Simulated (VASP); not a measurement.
# Ga4AsP3 (Pm) in VASP: a series of runs

Ga4AsP3 is run at these levels: r2SCAN, PBE; tasks: single point, relaxation of cell and atoms.

Everything below comes from runs of VASP 6.6.1. Logs are shortened: lines on timing, memory, paths and dates and some standing lists are left out, and cuts for length are marked.

### Step 1. The cell of the first run

The structure is monoclinic, space group Pm (No. 6). The conventional cell has a = 6.397 Å, b = 3.881 Å, c = 6.717 Å, α = 90.00°, β = 90.01°, γ = 90.00°. Within 3.1 Å of P (site symmetry m) lie 4 Ga at 2.37 to 2.38 Å. Within 3.1 Å of P (site symmetry m) lie 4 Ga at 2.36 to 2.37 Å. P (site symmetry m) has 4 Ga at 2.35 to 2.38 Å within 3.1 Å. Within 3.2 Å of As (site symmetry m) lie 4 Ga at 2.42 to 2.45 Å. Ga (site symmetry m) has 3 P at 2.36 to 2.37 Å and 1 As at 2.43 Å within 3.1 Å. Within 3.1 Å of Ga (site symmetry m) lie 2 P at 2.35 to 2.36 Å and 2 As at 2.42 Å. Ga (site symmetry m) has 4 P at 2.37 to 2.38 Å within 3.1 Å. Ga (site symmetry m) has 3 P at 2.37 Å and 1 As at 2.45 Å within 3.1 Å.

### Step 2. Single point, r2SCAN

Input file POSCAR:

```
Ga4AsP3
1.0
    6.3973822449      0.0000000000      0.0003112478
    0.0000000000      3.8807973677      0.0000000000
    0.0003299387      0.0000000000      6.7169423280
P As Ga
3 1 4
Direct
   -0.0005561977      0.0000000000      0.3307920836
    0.0012390729      0.5000000000      0.8355916805
    0.4997347524      0.5000000000      0.1675334806
    0.5020536499      0.0000000000      0.6660286639
    0.3706092519      0.0000000000      0.3263827276
    0.3708116198      0.5000000000      0.8405320415
    0.8717297021      0.5000000000      0.1666743209
    0.8843781487      0.0000000000      0.6664650014
```

Input file INCAR.step1:

```
SYSTEM = Ga4AsP3
PREC     = Accurate       ! precision mode
ENCUT    = 520            ! plane-wave cutoff, eV
ISMEAR   = -1             ! smearing method
SIGMA    = 0.02           ! smearing width, eV
LREAL    = .False.        ! projectors in reciprocal space
LASPH    = .True.         ! aspherical terms in the spheres
NELM     = 80             ! most SCF steps
NBANDS   = 46             ! bands
GGA      = PE             ! functional
ALGO     = Normal         ! electronic algorithm
EDIFF    = 1E-4           ! SCF threshold, eV
LWAVE    = .True.         ! write WAVECAR
LCHARG   = .False.        ! write CHGCAR
```

Input file INCAR.step2:

```
SYSTEM = Ga4AsP3
PREC     = Accurate       ! precision mode
ENCUT    = 520            ! plane-wave cutoff, eV
EDIFF    = 1E-6           ! SCF threshold, eV
ISMEAR   = -1             ! smearing method
SIGMA    = 0.02           ! smearing width, eV
LREAL    = .False.        ! projectors in reciprocal space
LASPH    = .True.         ! aspherical terms in the spheres
NELM     = 80             ! most SCF steps
ALGO     = Normal         ! electronic algorithm
ISIF     = 2              ! what is computed and relaxed
LWAVE    = .False.        ! write WAVECAR
LCHARG   = .False.        ! write CHGCAR
METAGGA  = R2SCAN         ! meta-GGA
LMIXTAU  = .True.       
NBANDS   = 46             ! bands
ISTART   = 1
```

Input file KPOINTS:

```
Automatic mesh
0
Gamma
  4 6 4
  0 0 0
```

Potentials or basis: VASP PAW PBE potentials, release 64 (P, As, Ga_d).

On the command line:

```bash
cat potpaw_PBE.64/P/POTCAR potpaw_PBE.64/As/POTCAR potpaw_PBE.64/Ga_d/POTCAR > POTCAR
cp INCAR.step1 INCAR
mpirun -np 1 vasp_std > vasp.out
cp INCAR.step2 INCAR
mpirun -np 1 vasp_std > vasp.out
```

OUTCAR:

```text
SYSTEM = Ga4AsP3
   PREC = Accurate
   ENCUT = 520
   EDIFF = 1E-6
   ISMEAR = -1
   LREAL = .False.
   LASPH = .True.
   NELM = 80
   ISIF = 2
   METAGGA = R2SCAN
   ISTART = 1

 ion  position               nearest neighbor table
   1  0.999  0.000  0.331-   8 2.37   5 2.37   7 2.38   7 2.38
   2  0.001  0.500  0.836-   6 2.36   8 2.37   8 2.37   7 2.37
   3  0.500  0.500  0.168-   6 2.35   5 2.36   5 2.36   7 2.38
   4  0.502  0.000  0.666-   6 2.42   6 2.42   5 2.43   8 2.45
   5  0.371  0.000  0.326-   3 2.36   3 2.36   1 2.37   4 2.43
   6  0.371  0.500  0.841-   3 2.35   2 2.36   4 2.42   4 2.42
   7  0.872  0.500  0.167-   2 2.37   1 2.38   1 2.38   3 2.38
   8  0.884  0.000  0.666-   2 2.37   2 2.37   1 2.37   4 2.45

  LATTYP: Found a simple monoclinic cell.
 ALAT       =     6.3973822525
 B/A-ratio  =     0.6066227114
 C/A-ratio  =     1.0499516945
 COS(beta)  =    -0.0000977727

  Lattice vectors:

 A1 = (   6.3973822449,   0.0000000000,   0.0003112478)
 A2 = (   0.0000000000,  -3.8807973677,   0.0000000000)
 A3 = (  -0.0003299387,   0.0000000000,  -6.7169423280)

Analysis of symmetry for initial positions (statically):
=====================================================================
 Subroutine PRICEL returns:
 Original cell was already a primitive cell.

 Routine SETGRP: Setting up the symmetry group for a
 simple monoclinic supercell.

 Subroutine GETGRP returns: Found  2 space group operations
 (whereof  2 operations were pure point group operations)
 out of a pool of  4 trial point group operations.

The static configuration has the point symmetry C_1h.

Analysis of symmetry for dynamics (positions and initial velocities):
=====================================================================
 Subroutine PRICEL returns:
 Original cell was already a primitive cell.

 Routine SETGRP: Setting up the symmetry group for a
 simple monoclinic supercell.

 Subroutine GETGRP returns: Found  2 space group operations
 (whereof  2 operations were pure point group operations)
 out of a pool of  4 trial point group operations.

The dynamic configuration has the point symmetry C_1h.

 Subroutine INISYM returns: Found  2 space group operations
 (whereof  2 operations are pure point group operations),
 and found     1 'primitive' translations

----------------------------------------------------------------------------------------

                                     Primitive cell

  volume of cell :     166.7612

  direct lattice vectors                    reciprocal lattice vectors
     6.397382245  0.000000000  0.000311248     0.156313937  0.000000000 -0.000007678
     0.000000000  3.880797368  0.000000000     0.000000000  0.257679004  0.000000000
     0.000329939  0.000000000  6.716942328    -0.000007243  0.000000000  0.148877265

  length of vectors
     6.397382252  3.880797368  6.716942336     0.156313937  0.257679004  0.148877265

  position of ions in fractional coordinates (direct lattice)
     0.999443802  0.000000000  0.330792084
     0.001239073  0.500000000  0.835591681
     0.499734752  0.500000000  0.167533481
     0.502053650  0.000000000  0.666028664
     0.370609252  0.000000000  0.326382728
     0.370811620  0.500000000  0.840532041
     0.871729702  0.500000000  0.166674321
     0.884378149  0.000000000  0.666465001

  ion indices of the primitive-cell ions
   primitive index   ion index
                 1           1
                 2           2
                 3           3
                 4           4
                 5           5
                 6           6
                 7           7
                 8           8

----------------------------------------------------------------------------------------

 KPOINTS: Automatic mesh

Automatic generation of k-mesh.
 Grid dimensions read from file:
 generate k-points for:    4    6    4

 Generating k-lattice:

  Cartesian coordinates                     Fractional coordinates (reciprocal lattice)
     0.039078484  0.000000000 -0.000001920     0.250000000  0.000000000  0.000000000
     0.000000000  0.042946501  0.000000000     0.000000000  0.166666667  0.000000000
    -0.000001811  0.000000000  0.037219316     0.000000000  0.000000000  0.250000000

  Length of vectors
     0.039078484  0.042946501  0.037219316

  Shift w.r.t. Gamma in fractional coordinates (k-lattice)
     0.000000000  0.000000000  0.000000000

 Subroutine IBZKPT returns following result:
 ===========================================

 Found     40 irreducible k-points:

 Following reciprocal coordinates:
            Coordinates               Weight
  0.000000  0.000000  0.000000      1.000000
  0.250000  0.000000  0.000000      2.000000
  0.500000  0.000000  0.000000      1.000000
  0.000000  0.166667  0.000000      2.000000
  0.250000  0.166667  0.000000      4.000000
  0.500000  0.166667  0.000000      2.000000
[... 16 lines left out ...]
  0.500000  0.333333  0.250000      4.000000
 -0.250000  0.333333  0.250000      4.000000
 [... further k-points ...]
   k-points           NKPTS =     40   k-points in BZ     NKDIM =     40   number of bands    NBANDS=     46
   number of dos      NEDOS =    301   number of ions     NIONS =      8
   total plane-waves  NPLWV =  72000
   dimension x,y,z NGX =    48 NGY =   30 NGZ =   50
   dimension x,y,z NGXF=    96 NGYF=   60 NGZF=  100
   ions per type =               3   1   4
   NGX,Y,Z   is equivalent  to a cutoff of  12.47, 12.85, 12.38 a.u.
   NGXF,Y,Z  is equivalent  to a cutoff of  24.95, 25.70, 24.75 a.u.
 SYSTEM =  Ga4AsP3
   PREC   = accura    normal or accurate (medium, high low for compatibility)
   ISTART =      1    job   : 0-new  1-cont  2-samecut
   ICHARG =      0    charge: 1-file 2-atom 10-const
   ISPIN  =      1    spin polarized calculation?
   LNONCOLLINEAR =      F non collinear calculations
   LSORBIT =      F    spin-orbit coupling
   LASPH  =      T    aspherical Exc in radial PAW
   ENCUT  =  520.0 eV  38.22 Ry    6.18 a.u.  11.89  7.22 12.49*2*pi/ulx,y,z
   NELM   =     80;   NELMIN=  2; NELMDL=  0     # of ELM steps
   EDIFF  = 0.1E-05   stopping-criterion for ELM
   LREAL  =      F    real-space projection
   EDIFFG = 0.1E-04   stopping-criterion for IOM
   NSW    =      0    number of steps for IOM
   IBRION =     -1    ionic relax: 0-MD 1-quasi-New 2-CG
   NFREE  =      0    steps in history (QN), initial steepest desc. (CG)
   ISIF   =      2    stress and relaxation
   ISYM   =      2    0-nonsym 1-usesym 2-fastsym
   POTIM  = 0.5000    time-step for ionic-motion
   TEBEG  =    0.0;   TEEND  =   0.0 temperature during run
   PSTRESS=    0.0 pullay stress
   NELECT =      72.0000    total number of electrons
   NUPDOWN=      -1.0000    fix difference up-down
   EMIN   =  10.00;   EMAX   =-10.00  energy-range for DOS
   EFERMI =   0.00;   METHOD = LEGACY
   ISMEAR =    -1;   SIGMA  =   0.02  broadening in eV -4-tet -1-fermi 0-gaus
   EFERMI_NEDOS =   21; number of points for ismear=-14 and -15
   IALGO  =     38    algorithm
   IMIX   =      4    mixing-type and parameters
     AMIX     =   0.40;   BMIX     =  1.00
     AMIX_MAG =   1.60;   BMIX_MAG =  1.00
  volume/ion in A,a.u.               =      20.85       140.67
  Fermi-wavevector in a.u.,A,eV,Ry     =   1.237335  2.338224 20.830498  1.530998
  Thomas-Fermi vector in A             =   2.371907
   LORBIT       =      0    0 simple, 1 ext, 2 COOP (PROOUT), +10 PAW based schemes
   METAGGA = R2SCAN    functional components
   LHFCALC =     F    Hartree Fock is set to
   AEXX    =    0.0000 exact exchange contribution
   IVDW    =     0    specifies the selected vdW correction
   LEPSILON=     F    determine dielectric tensor
   LRPA    =     F    only Hartree local field effects (RPA)
 non-spin polarized calculation
  energy-cutoff  :      520.00
  volume of cell :      166.76
 maximum number of plane-waves:      4513
   NGX = 23   NGY = 15   NGZ = 25

 number of electron      71.9999983 magnetization

 Free energy of the ion-electron system (eV)
  ---------------------------------------------------
  ext. energy  EPLUGINS =         0.00000000
  ---------------------------------------------------
  free energy    TOTEN  =       -91.31016351 eV

  energy without entropy =      -91.31016351  energy(sigma->0) =      -91.31016351

 E-fermi :   4.8269     XC(G=0): -10.4615

 val. band max:        4.4089697352   @ k =   0.0000   0.0000   0.0000
 cond. band min:       5.8930342077   @ k =   0.0000   0.0000   0.0000
 fundamental gap:      1.4840644724
 Fermi energy:         4.8268577486

 k-point     1 :       0.0000    0.0000    0.0000
  band No.  band energies     occupation
      1     -10.9610      2.00000
      2     -10.9263      2.00000
      3     -10.9128      2.00000
      4     -10.8506      2.00000
      5     -10.8433      2.00000
      6     -10.8265      2.00000
[... 38 lines left out ...]
     45       9.2712      0.00000
     46      10.2120      0.00000

 k-point     2 :       0.2500    0.0000    0.0000
  band No.  band energies     occupation
      1     -10.9578      2.00000
      2     -10.9227      2.00000
      3     -10.9092      2.00000
      4     -10.8500      2.00000
      5     -10.8435      2.00000
      6     -10.8317      2.00000
[... 38 lines left out ...]
     45       9.0681      0.00000
     46       9.8050      0.00000

 k-point     3 :       0.5000    0.0000    0.0000
  band No.  band energies     occupation
      1     -10.9543      2.00000
      2     -10.9211      2.00000
      3     -10.9013      2.00000
      4     -10.8494      2.00000
      5     -10.8456      2.00000
      6     -10.8382      2.00000
[... 1018 lines left out ...]
     45      10.2579      0.00000
     46      10.2966      0.00000

 k-point    24 :      -0.2500    0.3333    0.2500
  band No.  band energies     occupation
      1     -10.9539      2.00000
      2     -10.9410      2.00000
      3     -10.9174      2.00000
      4     -10.8895      2.00000
      5     -10.8275      2.00000
      6     -10.8164      2.00000
[... 38 lines left out ...]
     45      10.2042      0.00000
     46      10.3832      0.00000

 [... further k-points ...]

------------------------ aborting loop because EDIFF is reached ----------------------------------------

  FORCE on cell =-STRESS in cart. coord.  units (eV):
  Direction    XX          YY          ZZ          XY          YZ          ZX
  --------------------------------------------------------------------------------------
  -------------------------------------------------------------------------------------
  Total       -0.0046251      0.0496892      0.0248491      0.0000000      0.0000000      0.0000784
  in kB       -0.0444365      0.4773952      0.2387404      0.0000000      0.0000000      0.0007537
  external PRESSURE =       0.2238997 kB  Pullay stress =       0.0000000 kB

 VOLUME and BASIS-vectors are now :
 -----------------------------------------------------------------------------
  energy-cutoff  :      520.00
  volume of cell :      166.76
      direct lattice vectors                 reciprocal lattice vectors
     6.397382245  0.000000000  0.000311248     0.156313937  0.000000000 -0.000007678
     0.000000000  3.880797368  0.000000000     0.000000000  0.257679004  0.000000000
     0.000329939  0.000000000  6.716942328    -0.000007243  0.000000000  0.148877265

 POSITION                                       TOTAL-FORCE (eV/Angst)
 -----------------------------------------------------------------------------------
      6.39393      0.00000      2.22222        -0.004473      0.000000      0.002014
      0.00820      1.94040      5.61262        -0.006741      0.000000      0.000887
      3.19705      1.94040      1.12547        -0.004076      0.000000     -0.000680
      3.21205      0.00000      4.47383        -0.004904      0.000000      0.003099
      2.37104      0.00000      2.19241        -0.006756      0.000000      0.002627
      2.37250      1.94040      5.64592        -0.005388      0.000000     -0.002398
      5.57684      1.94040      1.11981         0.009361      0.000000      0.002901
      5.65792      0.00000      4.47688         0.022978      0.000000     -0.008450
 -----------------------------------------------------------------------------------
    total drift:                                0.043748      0.000000     -0.011754

  FREE ENERGIE OF THE ION-ELECTRON SYSTEM (eV)
  ---------------------------------------------------
  free  energy   TOTEN  =       -91.3101635104 eV

  energy  without entropy=      -91.3101635104  energy(sigma->0) =      -91.31016351
```

Wall time 21 min (1 thread of Intel Xeon 8259CL, shared host); peak memory 0.45 GiB.

Results:

- Free energy: -91.3102 eV
- Pressure: 0.0 GPa
- Largest force: 0.024 eV/Å
- Band gap on the k mesh: 1.48 eV

Forces in eV/Å, atoms in the order of the input:
```
P   -0.004  0.000  0.002
P   -0.007  0.000  0.001
P   -0.004  0.000 -0.001
As  -0.005  0.000  0.003
Ga  -0.007  0.000  0.003
Ga  -0.005  0.000 -0.002
Ga   0.009  0.000  0.003
Ga   0.023  0.000 -0.008
```

Levels at points of the mesh, in eV from the valence-band top:
```
           k point  band 33  band 34  band 35  band 36  band 37  band 38  band 39  band 40
(0.00, 0.00, 0.00)    -1.22    -0.27    -0.04     0.00     1.48     1.66     1.93     3.03
(0.50, 0.00, 0.00)    -0.97    -0.96    -0.63    -0.57     1.74     1.84     2.16     2.41
(0.00, 0.50, 0.00)    -2.50    -2.48    -2.43    -2.24     2.88     2.90     4.32     4.43
(0.50, 0.50, 0.00)    -2.24    -2.18    -2.14    -1.84     2.70     2.74     2.88     2.95
(0.00, 0.00, 0.50)    -1.25    -1.04    -0.94    -0.54     2.05     2.23     3.09     3.33
(0.50, 0.00, 0.50)    -1.82    -1.79    -1.78    -1.22     2.46     2.49     2.54     2.87
(0.00, 0.50, 0.50)    -2.64    -2.54    -1.37    -1.25     1.61     1.74     2.97     3.15
(0.50, 0.50, 0.50)    -2.36    -2.20    -2.08    -2.01     1.66     1.81     1.83     1.93
```

Caveat: the PAW data sets were made with another functional, which shifts forces and pressure a little. A k mesh can miss the band edges.

### Step 3. Relaxation of cell and atoms, PBE

This run uses another cell than the first one, of 18.39 Å³/atom.

Input file INCAR:

```
SYSTEM = Ga4AsP3
  PREC = Accurate
  ENCUT = 600
  EDIFF = 1E-7
  ISMEAR = -1
  SIGMA = 0.02
  LREAL = .FALSE.
  LASPH = .TRUE.
  NELM = 60
  ALGO = Normal
  ISIF = 3
  LWAVE = .FALSE.
  LCHARG = .FALSE.
  GGA = PE
  IBRION = 2
  NSW = 80
  EDIFFG = -0.005
```

Input file KPOINTS:

```
Automatic mesh
0
G
  4 6 4
  0 0 0
```

Input file POSCAR:

```
Ga4AsP3
1.0
    6.0960921939      0.0000000000      0.0000000000
    0.0000000000      3.7330631928      0.0000000000
    0.0000000000      0.0000000000      6.4658551178
P As Ga
3 1 4
Direct
    0.0000000000      0.0000000000      0.3333333333
    0.0000000000      0.5000000000      0.8333333333
    0.5000000000      0.5000000000      0.1666666667
    0.5000000000      0.0000000000      0.6666666667
    0.3750000000      0.0000000000      0.3333333333
    0.3750000000      0.5000000000      0.8333333333
    0.8750000000      0.5000000000      0.1666666667
    0.8750000000      0.0000000000      0.6666666667
```

Potentials or basis: VASP PAW PBE potentials, release 64 (P, As, Ga_d).

On the command line:

```bash
cat potpaw_PBE.64/P/POTCAR potpaw_PBE.64/As/POTCAR potpaw_PBE.64/Ga_d/POTCAR > POTCAR
mpirun -np 1 vasp_std > vasp.out
```

Wall time 84 min (1 thread of Oxide Virtual Turin-like, shared host); peak memory 0.43 GiB.

Results (log left out):

| Item | Value |
| --- | --- |
| Free energy | -35.5105 eV |
| Relaxed volume | 21.55 Å³/atom |
| Relaxed cell | a = 6.463 Å, b = 3.926 Å, c = 6.794 Å, α = 90.00°, β = 89.99°, γ = 90.00° |
| Space group after relaxing (to 0.1 Å) | Pm (No. 6) |
| Energy gained by relaxing | 150.5 meV/atom |
| Ionic steps | 19 |
| Pressure after relaxing | 0.0 GPa |
| Largest force after relaxing | 0.004 eV/Å |
| Band gap on the k mesh | 1.01 eV |

Forces on the atoms (eV/Å):
```
P   -0.003  0.000 -0.003
P    0.001  0.000  0.001
P   -0.003  0.000  0.001
As  -0.002  0.000  0.001
Ga   0.001  0.000 -0.003
Ga   0.003  0.000  0.003
Ga   0.001  0.000  0.001
Ga   0.002  0.000 -0.001
```

The path:
```tsv
step	energy change (eV)	largest force (eV/Å)	pressure (GPa)	volume (Å³)
1	0.0000	1.1142	16.48	147.14
2	-0.8173	0.1159	-5.87	191.22
3	-1.1881	0.3475	-0.18	172.88
4	-1.1878	0.3589	0.05	172.34
5	-1.1979	0.1583	0.15	172.04
6	-1.2015	0.0683	0.27	171.72
7	-1.2028	0.0466	-0.12	172.66
8	-1.2028	0.0484	-0.06	172.55
9	-1.2028	0.0462	-0.11	172.58
10	-1.2032	0.0280	-0.05	172.46
11	-1.2034	0.0357	-0.02	172.38
12	-1.2034	0.0391	-0.01	172.37
13	-1.2036	0.0254	0.01	172.30
14	-1.2036	0.0216	0.03	172.26
15	-1.2038	0.0135	-0.01	172.34
16	-1.2038	0.0159	-0.02	172.37
17	-1.2038	0.0080	0.01	172.31
18	-1.2038	0.0085	0.02	172.30
19	-1.2038	0.0043	-0.02	172.37
```

Final structure:
```
CELL_PARAMETERS angstrom
6.46274 0.00000 0.00032
0.00000 3.92594 0.00000
0.00033 0.00000 6.79369
ATOMIC_POSITIONS crystal
P 0.99926 0.00000 0.33062
P 0.00110 0.50000 0.83581
P 0.49957 0.50000 0.16755
As 0.50196 0.00000 0.66596
Ga 0.37048 0.00000 0.32578
Ga 0.37062 0.50000 0.84108
Ga 0.87168 0.50000 0.16672
Ga 0.88533 0.00000 0.66648
```

Levels at points of the mesh, in eV from the valence-band top:
| k point | band 34 | band 35 | band 36 | band 37 | band 38 | band 39 |
| --- | --- | --- | --- | --- | --- | --- |
| (0.00, 0.00, 0.00) | -0.25 | -0.05 | 0.00 | 1.01 | 1.16 | 1.42 |
| (0.50, 0.00, 0.00) | -0.91 | -0.57 | -0.51 | 1.42 | 1.52 | 1.64 |
| (0.00, 0.50, 0.00) | -2.30 | -2.26 | -2.07 | 2.71 | 2.73 | 3.79 |
| (0.50, 0.50, 0.00) | -2.02 | -1.98 | -1.67 | 2.32 | 2.35 | 2.50 |
| (0.00, 0.00, 0.50) | -0.96 | -0.89 | -0.48 | 1.76 | 1.92 | 2.53 |
| (0.50, 0.00, 0.50) | -1.67 | -1.66 | -1.09 | 2.12 | 2.14 | 2.19 |
| (0.00, 0.50, 0.50) | -2.36 | -1.27 | -1.15 | 1.36 | 1.49 | 2.48 |
| (0.50, 0.50, 0.50) | -2.02 | -1.91 | -1.83 | 1.34 | 1.50 | 1.52 |

Caveat: the volume moved by over 15 % at a fixed basis, so the end points are rough. A k mesh can miss the band edges.
